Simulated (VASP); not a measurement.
Write the native input for VASP 6.6.1 that does the following.

| Item | Value |
| --- | --- |
| Task | relaxation of cell and atoms |
| Functional | PBE |
| Potentials or basis | VASP PAW PBE potentials, release 64 (Ho_3, F), 4f in core |
| Cutoff | 600 eV |
| k mesh | 6 × 6 × 4 |
| Occupations | gaussian, width 0.1 eV |
| Spin | no spin polarisation |
| Dipole correction | no |
| Further INCAR settings | ALGO = Normal; EDIFF = 1e-07; IBRION = 2; EDIFFG = -0.04; NSW = 90; ISIF = 3 |

The structure of Ho3F2 lies in POSCAR:

```
Ho3F2
1.0
    4.4028118000      0.0000000000      0.0000000000
   -2.2014059000      3.8129468600      0.0000000000
    0.0000000000      0.0000000000      5.3159872700
Ho F
3 2
Direct
    0.0000000000      0.0000000000      0.0000000000
    0.3333333300      0.6666666700      0.6250000000
    0.6666666700      0.3333333300      0.3750000000
    0.3333333300      0.6666666700      0.1380000000
    0.6666666700      0.3333333300      0.8620000000
```

The cell was generated, and may not be a known phase.

The input as run:

INCAR

```
SYSTEM = Ho3F2
ALGO = Normal
EDIFF = 1E-7
EDIFFG = -0.04
ENCUT = 600
GGA = PE
GGA_COMPAT = .False.
IBRION = 2
ISIF = 3
ISMEAR = 0
LASPH = .True.
LCHARG = .False.
LMAXMIX = 6
LREAL = .False.
LWAVE = .False.
NELM = 200
NELMIN = 4
NSW = 90
PREC = Accurate
SIGMA = 0.1
```

KPOINTS

```
k-points
0
Gamma
  6 6 4
  0 0 0
```

Potentials or basis: VASP PAW PBE potentials, release 64 (Ho_3, F), 4f in core.

Command:

```console
$ cat potpaw_PBE.64/Ho_3/POTCAR potpaw_PBE.64/F/POTCAR > POTCAR
$ mpirun -np 1 vasp_std > vasp.out
```

Results of the run:

```
Relaxed volume                        : 23.74 Å³/atom
Relaxed cell                          : a = 5.654 Å, b = 5.654 Å, c = 4.288 Å, α = 90.00°, β = 90.00°, γ = 120.00°
Space group after relaxing (to 0.1 Å) : P6/mmm (No. 191)
Energy gained by relaxing             : 590.8 meV/atom
Ionic steps                           : 45
Pressure after relaxing               : 0.0 GPa
Largest force after relaxing          : 0.032 eV/Å
Band gap on the k mesh                : zero (an odd number of electrons rules out a gap without spin polarisation)
```

Caveat: the volume moved by over 15 % at a fixed basis, so the end points are rough; spin-orbit coupling is left out, which moves the levels of the heavy elements; the 4f electrons are frozen in the core, so they carry no moment and show no levels; an odd number of electrons without spin polarisation forces a metal; a magnetic or distorted state may lie lower; the run has no spin polarisation.

Wall time 39 min on 1 thread of AMD EPYC 7R13 Processor (Zen 3), on a shared host, peak memory 0.25 GiB.
